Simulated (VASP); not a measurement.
# Hf3C2 (R-3m) in VASP: a series of runs

Hf3C2 is run at these levels: PBEsol; tasks: relaxation of cell and atoms, single point.

Program: VASP 6.6.1. These are calculated values, not measurements. Logs are shortened: lines on timing, memory, paths and dates and some standing lists are left out, and cuts for length are marked.

## Step 1: The cell of the first run

It takes space group R-3m (No. 166, trigonal). The conventional cell has a = 3.226 Å, b = 3.226 Å, c = 23.358 Å, α = 90.00°, β = 90.00°, γ = 120.00°. Within 3.0 Å of Hf (site symmetry 3m) lie 3 C at 2.29 Å. Hf (site symmetry -3m) has 6 C at 2.27 Å within 3.0 Å. Within 3.0 Å of C (site symmetry 3m) lie 6 Hf at 2.27 to 2.29 Å.

## Step 2: Relaxation of cell and atoms, PBEsol

INCAR

```
SYSTEM = Hf3C2
  PREC = Accurate
  ENCUT = 600
  EDIFF = 1E-6
  ISMEAR = 0
  SIGMA = 0.1
  LREAL = .FALSE.
  LASPH = .TRUE.
  NELM = 60
  ALGO = Normal
  ISIF = 3
  LWAVE = .FALSE.
  LCHARG = .FALSE.
  GGA = PS
  IBRION = 2
  NSW = 80
  EDIFFG = -0.05
```

KPOINTS

```
regular mesh
0
G
  6 6 6
  0 0 0
```

POSCAR

```
Hf3C2
1.0
    1.6127824129      0.9311403602      7.7859511958
   -1.6127824129      0.9311403602      7.7859511958
    0.0000000000     -1.8622807204      7.7859511958
Hf C
3 2
Direct
    0.7789751360      0.7789751360      0.7789751360
    0.2210248640      0.2210248640      0.2210248640
    0.0000000000      0.0000000000      0.0000000000
    0.6111305274      0.6111305274      0.6111305274
    0.3888694726      0.3888694726      0.3888694726
```

Potentials or basis: VASP PAW PBE potentials, release 64 (Hf_pv, C).

Command:

```
$ cat potpaw_PBE.64/Hf_pv/POTCAR potpaw_PBE.64/C/POTCAR > POTCAR
$ mpirun -np 1 vasp_std > vasp.out
```

OUTCAR:

```text
SYSTEM = Hf3C2
   PREC = Accurate
   ENCUT = 600
   EDIFF = 1E-6
   ISMEAR = 0
   LREAL = .FALSE.
   LASPH = .TRUE.
   NELM = 60
   ISIF = 3
   GGA = PS
   IBRION = 2
   NSW = 80
   EDIFFG = -0.05

 ion  position               nearest neighbor table
   1  0.779  0.779  0.779-   5 2.29   5 2.29   5 2.29   2 3.15   2 3.15   2 3.15   3 3.22   3 3.22
                             3 3.22
   2  0.221  0.221  0.221-   4 2.29   4 2.29   4 2.29   1 3.15   1 3.15   1 3.15   3 3.22   3 3.22
                             3 3.22
   3  0.000  0.000  0.000-   4 2.27   5 2.27   4 2.27   4 2.27   5 2.27   5 2.27   2 3.22   1 3.22
                             2 3.22   1 3.22   2 3.22   1 3.22
   4  0.611  0.611  0.611-   3 2.27   3 2.27   3 2.27   2 2.29   2 2.29   2 2.29
   5  0.389  0.389  0.389-   3 2.27   3 2.27   3 2.27   1 2.29   1 2.29   1 2.29

  LATTYP: Found a trigonal (rhomboedric) cell.
 ALAT       =     8.0055684061
 COS(alpha) =     0.9188296894

  Lattice vectors:

 A1 = (   1.6127824129,   0.9311403602,   7.7859511958)
 A2 = (  -1.6127824129,   0.9311403602,   7.7859511958)
 A3 = (   0.0000000000,  -1.8622807204,   7.7859511958)

Analysis of symmetry for initial positions (statically):
=====================================================================
 Subroutine PRICEL returns:
 Original cell was already a primitive cell.

 Routine SETGRP: Setting up the symmetry group for a
 trigonal (rhombohedral) supercell.

 Subroutine GETGRP returns: Found 12 space group operations
 (whereof 12 operations were pure point group operations)
 out of a pool of 12 trial point group operations.

The static configuration has the point symmetry D_3d.

Analysis of symmetry for dynamics (positions and initial velocities):
=====================================================================
 Subroutine PRICEL returns:
 Original cell was already a primitive cell.

 Routine SETGRP: Setting up the symmetry group for a
 trigonal (rhombohedral) supercell.

 Subroutine GETGRP returns: Found 12 space group operations
 (whereof 12 operations were pure point group operations)
 out of a pool of 12 trial point group operations.

The dynamic configuration has the point symmetry D_3d.

 Subroutine INISYM returns: Found 12 space group operations
 (whereof 12 operations are pure point group operations),
 and found     1 'primitive' translations

----------------------------------------------------------------------------------------

[... 101 lines left out ...]
   NSW    =     80    number of steps for IOM
   IBRION =      2    ionic relax: 0-MD 1-quasi-New 2-CG
   NFREE  =      1    steps in history (QN), initial steepest desc. (CG)
   ISIF   =      3    stress and relaxation
   ISYM   =      2    0-nonsym 1-usesym 2-fastsym
   POTIM  = 0.5000    time-step for ionic-motion
   TEBEG  =    0.0;   TEEND  =   0.0 temperature during run
   PSTRESS=    0.0 pullay stress
   NELECT =      38.0000    total number of electrons
   NUPDOWN=      -1.0000    fix difference up-down
   EMIN   =  10.00;   EMAX   =-10.00  energy-range for DOS
   EFERMI =   0.00;   METHOD = LEGACY
   ISMEAR =     0;   SIGMA  =   0.10  broadening in eV -4-tet -1-fermi 0-gaus
   EFERMI_NEDOS =   21; number of points for ismear=-14 and -15
   IALGO  =     38    algorithm
   IMIX   =      4    mixing-type and parameters
     AMIX     =   0.40;   BMIX     =  1.00
     AMIX_MAG =   1.60;   BMIX_MAG =  1.00
  volume/ion in A,a.u.               =      14.03        94.68
  Fermi-wavevector in a.u.,A,eV,Ry     =   1.334498  2.521836 24.230427  1.780886
  Thomas-Fermi vector in A             =   2.463275
   LORBIT       =      0    0 simple, 1 ext, 2 COOP (PROOUT), +10 PAW based schemes
   GGA     = PS    functional components
   LHFCALC =     F    Hartree Fock is set to
   AEXX    =    0.0000 exact exchange contribution
   IVDW    =     0    specifies the selected vdW correction
   LEPSILON=     F    determine dielectric tensor
   LRPA    =     F    only Hartree local field effects (RPA)
 conjugate gradient relaxation of ions
 non-spin polarized calculation
 Gauss-broadening in eV      SIGMA  =   0.10
  energy-cutoff  :      600.00
  volume of cell :       70.15
 maximum number of plane-waves:      2365
   NGX = 31   NGY = 31   NGZ = 31

--------------------------------------- Ionic step        1  -------------------------------------------

 number of electron      38.0000002 magnetization

 Free energy of the ion-electron system (eV)
  ---------------------------------------------------
  ext. energy  EPLUGINS =         0.00000000
  ---------------------------------------------------
  free energy    TOTEN  =       -54.76010196 eV

  energy without entropy =      -54.74322458  energy(sigma->0) =      -54.75166327

------------------------ aborting loop because EDIFF is reached ----------------------------------------

  FORCE on cell =-STRESS in cart. coord.  units (eV):
  Direction    XX          YY          ZZ          XY          YZ          ZX
  --------------------------------------------------------------------------------------
  -------------------------------------------------------------------------------------
  Total        1.9494826      1.9494826      1.1491586     -0.0000000     -0.0000000      0.0000000
  in kB       44.5221464     44.5221464     26.2444033     -0.0000000     -0.0000000      0.0000000
  external PRESSURE =      38.4295654 kB  Pullay stress =       0.0000000 kB
[... 260 lines left out ...]
--------------------------------------- Ionic step        8  -------------------------------------------

 number of electron      38.0000001 magnetization

 Free energy of the ion-electron system (eV)
  ---------------------------------------------------
  ext. energy  EPLUGINS =         0.00000000
  ---------------------------------------------------
  free energy    TOTEN  =       -55.04070934 eV

  energy without entropy =      -55.02120226  energy(sigma->0) =      -55.03095580

 E-fermi :   5.4796     XC(G=0): -12.0406

 val. band max:        5.4782830301   @ k =   0.1667   0.0000   0.0000
 cond. band min:       5.4834775119   @ k =  -0.3333   0.1667   0.0000
 fundamental gap:      0.0051944818
 Fermi energy:         5.4795605382

 k-point     1 :       0.0000    0.0000    0.0000
  band No.  band energies     occupation
      1     -24.8481      2.00000
      2     -24.7663      2.00000
      3     -24.3294      2.00000
      4     -24.3294      2.00000
      5     -24.3102      2.00000
      6     -24.3102      2.00000
[... 613 lines left out ...]
     22       8.4309      0.00000
     23       9.3849      0.00000

 [... further k-points ...]
[... 5 lines left out ...]
  --------------------------------------------------------------------------------------
  -------------------------------------------------------------------------------------
  Total        0.0119337      0.0119337     -0.0302862      0.0000000     -0.0000000      0.0000000
  in kB        0.2625518      0.2625518     -0.6663213      0.0000000     -0.0000000      0.0000000
  external PRESSURE =      -0.0470726 kB  Pullay stress =       0.0000000 kB
[... 20 lines left out ...]
  FREE ENERGIE OF THE ION-ELECTRON SYSTEM (eV)
  ---------------------------------------------------
  free  energy   TOTEN  =       -55.0407093369 eV

  energy  without entropy=      -55.0212022641  energy(sigma->0) =      -55.03095580

 reached required accuracy - stopping structural energy minimisation
```

OSZICAR:

```text
N       E                     dE             d eps       ncg     rms          rms(c)
DAV:   1     0.161065093726E+03    0.16107E+03   -0.23038E+04  1480   0.179E+03
DAV:   2    -0.493419953533E+02   -0.21041E+03   -0.20722E+03  1713   0.381E+02
DAV:   3    -0.618056190953E+02   -0.12464E+02   -0.12270E+02  1955   0.622E+01
DAV:   4    -0.619974627216E+02   -0.19184E+00   -0.19139E+00  1822   0.857E+00
[... 75 lines left out ...]
DAV:   2    -0.550408382443E+02   -0.34075E-03   -0.90735E-03  1857   0.689E-01    0.298E-01
DAV:   3    -0.550407595576E+02    0.78687E-04   -0.28305E-04  1857   0.115E-01    0.172E-01
DAV:   4    -0.550407101603E+02    0.49397E-04   -0.10708E-04  1936   0.672E-02    0.549E-02
DAV:   5    -0.550407101503E+02    0.99449E-08   -0.32752E-05  1830   0.374E-02    0.400E-02
DAV:   6    -0.550407093369E+02    0.81342E-06   -0.35952E-06  1583   0.125E-02
   8 F= -.55040709E+02 E0= -.55030956E+02  d E =-.745449E-03
```

CONTCAR:

```text
Hf3C2
   1.00000000000000
     1.6320313273175009    0.9422537261194268    7.8926827936865758
    -1.6320313273175009    0.9422537261194268    7.8926827936865758
     0.0000000000000000   -1.8845074522388534    7.8926827936865758
  Hf              C
     3     2
Direct
     0.7745938604153743    0.7745938604153743    0.7745938604153743
     0.2254061395846258    0.2254061395846258    0.2254061395846258
     0.0000000000000000    0.0000000000000000    0.0000000000000000
     0.6088211452508371    0.6088211452508371    0.6088211452508371
     0.3911788547491628    0.3911788547491628    0.3911788547491628

  0.00000000E+00  0.00000000E+00  0.00000000E+00
  0.00000000E+00  0.00000000E+00  0.00000000E+00
  0.00000000E+00  0.00000000E+00  0.00000000E+00
  0.00000000E+00  0.00000000E+00  0.00000000E+00
  0.00000000E+00  0.00000000E+00  0.00000000E+00
```

Wall time 13 min (1 thread of Intel Xeon 6975P-C (Granite Rapids), shared host); peak memory 0.64 GiB.

What came out:

* Free energy: -55.0407 eV
* Relaxed volume: 14.56 Å³/atom
* Relaxed cell: a = 8.115 Å, b = 8.115 Å, c = 8.115 Å, α = 23.21°, β = 23.21°, γ = 23.21°
* Space group after relaxing (to 0.1 Å): R-3m (No. 166)
* Energy gained by relaxing: 56.1 meV/atom
* Ionic steps: 8
* Pressure after relaxing: 0.0 GPa
* Largest force after relaxing: 0.010 eV/Å
* Band gap on the k mesh: zero (bands 19 and 20 overlap by 1.60 eV)

Forces in eV/Å, atoms in the order of the input:
```
Hf   0.000  0.000 -0.004
Hf   0.000  0.000  0.004
Hf   0.000  0.000  0.000
C    0.000  0.000 -0.010
C    0.000  0.000  0.010
```

The path:
| step | energy change (eV) | largest force (eV/Å) | pressure (GPa) | volume (Å³) |
| --- | --- | --- | --- | --- |
| 1 | 0.0000 | 1.6765 | 3.84 | 70.15 |
| 2 | -0.2614 | 0.3665 | -3.08 | 73.63 |
| 3 | -0.2618 | 0.4218 | -2.84 | 73.48 |
| 4 | -0.2449 | 0.4688 | 5.20 | 71.21 |
| 5 | -0.2763 | 0.1523 | 0.30 | 72.55 |
| 6 | -0.2793 | 0.0926 | 0.12 | 72.68 |
| 7 | -0.2799 | 0.0525 | 0.00 | 72.77 |
| 8 | -0.2806 | 0.0101 | 0.00 | 72.82 |

Final structure:
```cif
data_structure
_symmetry_space_group_name_H-M 'P 1'
_symmetry_Int_Tables_number 1
_cell_length_a 8.1145
_cell_length_b 8.1145
_cell_length_c 8.1145
_cell_angle_alpha 23.205
_cell_angle_beta 23.205
_cell_angle_gamma 23.205
_cell_volume 72.82
loop_
_atom_site_label
_atom_site_type_symbol
_atom_site_fract_x
_atom_site_fract_y
_atom_site_fract_z
_atom_site_occupancy
Hf1 Hf 0.77459 0.77459 0.77459 1
Hf2 Hf 0.22541 0.22541 0.22541 1
Hf3 Hf 0.00000 0.00000 0.00000 1
C1 C 0.60882 0.60882 0.60882 1
C2 C 0.39118 0.39118 0.39118 1
```

Caveat: the k points lie up to 0.37 Å⁻¹ apart in the final cell, too coarse for converged energies and pressures of a metal; the PAW data sets were made with another functional, which shifts forces and pressure a little; spin-orbit coupling is left out, which moves the levels of the heavy elements.

## Step 3: Single point, PBEsol

This run uses another cell than the first one, of 14.56 Å³/atom.

INCAR

```
SYSTEM = Hf3C2
  PREC = Accurate
  ENCUT = 520
  EDIFF = 1E-6
  ISMEAR = 0
  SIGMA = 0.1
  LREAL = .False.
  LASPH = .True.
  NELM = 100
  ALGO = Normal
  ISIF = 2
  LWAVE = .False.
  LCHARG = .False.
  GGA = PS
  NBANDS = 27
```

KPOINTS

```
Automatic mesh
0
Gamma
  12 12 12
  0 0 0
```

POSCAR

```
Hf3C2
1.0
    1.6316537746      0.9420357460      7.8932834925
   -1.6316537746      0.9420357460      7.8932834925
    0.0000000000     -1.8840714920      7.8932834925
Hf C
3 2
Direct
    0.7746058306      0.7746058306      0.7746058306
    0.2253941694      0.2253941694      0.2253941694
    0.0000000000      0.0000000000      0.0000000000
    0.6087923150      0.6087923150      0.6087923150
    0.3912076850      0.3912076850      0.3912076850
```

Potentials or basis: VASP PAW PBE potentials, release 64 (Hf_pv, C).

Command:

```
$ cat potpaw_PBE.64/Hf_pv/POTCAR potpaw_PBE.64/C/POTCAR > POTCAR
$ mpirun -np 1 vasp_std > vasp.out
```

Run time: 10 min. Hardware: 1 thread of Intel Xeon 6975P-C (Granite Rapids), shared host; peak memory 0.68 GiB.

It converged, with:

```
Free energy            : -55.0754 eV
Pressure               : -0.4 GPa
Largest force          : 0.048 eV/Å
Band gap on the k mesh : zero (bands 19 and 20 overlap by 1.78 eV)
```

Forces on the atoms (eV/Å):
```
Hf   0.000  0.000 -0.048
Hf   0.000  0.000  0.048
Hf   0.000  0.000  0.000
C    0.000  0.000  0.005
C    0.000  0.000 -0.005
```

Stress tensor (GPa, compression positive):
```
-0.43  0.00  0.00
 0.00 -0.43  0.00
 0.00  0.00 -0.35
```

Levels at points of the mesh, in eV from the Fermi level:
```tsv
k point	band 15	band 16	band 17	band 18	band 19	band 20	band 21	band 22	band 23	band 24
(0.00, 0.00, 0.00)	-2.93	-1.89	-1.53	-1.53	1.39	1.53	1.53	2.80	2.80	2.97
(0.50, 0.00, 0.00)	-2.91	-2.68	-1.58	-1.49	-0.50	-0.02	1.62	3.72	4.98	5.26
(0.50, 0.50, 0.00)	-2.81	-2.48	-1.96	-1.68	-0.64	0.10	2.23	3.88	4.33	5.31
(0.50, 0.50, 0.50)	-2.87	-1.64	-1.64	-0.94	0.75	1.24	1.24	3.35	3.35	3.64
```

Caveat: the PAW data sets were made with another functional, which shifts forces and pressure a little; spin-orbit coupling is left out, which moves the levels of the heavy elements.

## Step 4: Relaxation of cell and atoms, PBEsol

INCAR

```
SYSTEM = Hf3C2
  PREC = Accurate
  ENCUT = 600
  EDIFF = 1E-6
  ISMEAR = 0
  SIGMA = 0.1
  LREAL = .FALSE.
  LASPH = .TRUE.
  NELM = 60
  ALGO = Normal
  ISIF = 3
  LWAVE = .FALSE.
  LCHARG = .FALSE.
  GGA = PS
  IBRION = 2
  NSW = 80
  EDIFFG = -0.05
```

KPOINTS

```
regular mesh
0
G
  6 6 6
  0 0 0
```

POSCAR

```
Hf3C2
1.0
    1.6127824129      0.9311403602      7.7859511958
   -1.6127824129      0.9311403602      7.7859511958
    0.0000000000     -1.8622807204      7.7859511958
Hf C
3 2
Direct
    0.7789751360      0.7789751360      0.7789751360
    0.2210248640      0.2210248640      0.2210248640
    0.0000000000      0.0000000000      0.0000000000
    0.6111305274      0.6111305274      0.6111305274
    0.3888694726      0.3888694726      0.3888694726
```

Command:

```
$ cat potpaw_PBE.64/Hf_pv/POTCAR potpaw_PBE.64/C/POTCAR > POTCAR
$ mpirun -np 1 vasp_std > vasp.out
```

It took 16 min on 1 thread of AMD EPYC 9R45 (Zen 5), shared host; peak memory 0.61 GiB.

Results (log left out):

- Free energy: -55.0407 eV
- Relaxed volume: 14.56 Å³/atom
- Relaxed cell: a = 8.115 Å, b = 8.115 Å, c = 8.115 Å, α = 23.21°, β = 23.21°, γ = 23.21°
- Space group after relaxing (to 0.1 Å): R-3m (No. 166)
- Energy gained by relaxing: 56.1 meV/atom
- Ionic steps: 8
- Pressure after relaxing: 0.0 GPa
- Largest force after relaxing: 0.010 eV/Å
- Band gap on the k mesh: zero (bands 19 and 20 overlap by 1.60 eV)

Forces on the atoms (eV/Å):
```
Hf   0.000  0.000 -0.004
Hf   0.000  0.000  0.004
Hf   0.000  0.000  0.000
C    0.000  0.000 -0.010
C    0.000  0.000  0.010
```

Stress tensor (GPa, compression positive):
```
 0.03  0.00  0.00
 0.00  0.03  0.00
 0.00  0.00 -0.07
```

The path:
| step | energy change (eV) | largest force (eV/Å) | pressure (GPa) | volume (Å³) |
| --- | --- | --- | --- | --- |
| 1 | 0.0000 | 1.6765 | 3.84 | 70.15 |
| 2 | -0.2614 | 0.3665 | -3.08 | 73.63 |
| 3 | -0.2618 | 0.4218 | -2.84 | 73.48 |
| 4 | -0.2449 | 0.4688 | 5.20 | 71.21 |
| 5 | -0.2763 | 0.1523 | 0.30 | 72.55 |
| 6 | -0.2793 | 0.0926 | 0.12 | 72.68 |
| 7 | -0.2799 | 0.0525 | 0.00 | 72.77 |
| 8 | -0.2806 | 0.0101 | 0.00 | 72.82 |

Final structure:
```xyz
5
Lattice="1.6320 0.9423 7.8927 -1.6320 0.9423 7.8927 0.0000 -1.8845 7.8927" Properties=species:S:1:pos:R:3 pbc="T T T"
Hf    0.0000    0.0000   18.3409
Hf    0.0000    0.0000    5.3372
Hf    0.0000    0.0000    0.0000
C     0.0000    0.0000   14.4157
C     0.0000    0.0000    9.2624
```

Levels at points of the mesh, in eV from the Fermi level:
| k point | band 17 | band 18 | band 19 | band 20 | band 21 | band 22 |
| --- | --- | --- | --- | --- | --- | --- |
| (0.00, 0.00, 0.00) | -1.62 | -1.62 | 1.30 | 1.43 | 1.43 | 2.74 |
| (0.50, 0.00, 0.00) | -1.67 | -1.58 | -0.53 | -0.04 | 1.54 | 3.67 |
| (0.50, 0.50, 0.00) | -2.05 | -1.77 | -0.66 | 0.08 | 2.15 | 3.81 |
| (0.50, 0.50, 0.50) | -1.73 | -0.98 | 0.67 | 1.15 | 1.15 | 3.28 |

Caveat: the k points lie up to 0.37 Å⁻¹ apart in the final cell, too coarse for converged energies and pressures of a metal; the PAW data sets were made with another functional, which shifts forces and pressure a little; spin-orbit coupling is left out, which moves the levels of the heavy elements.
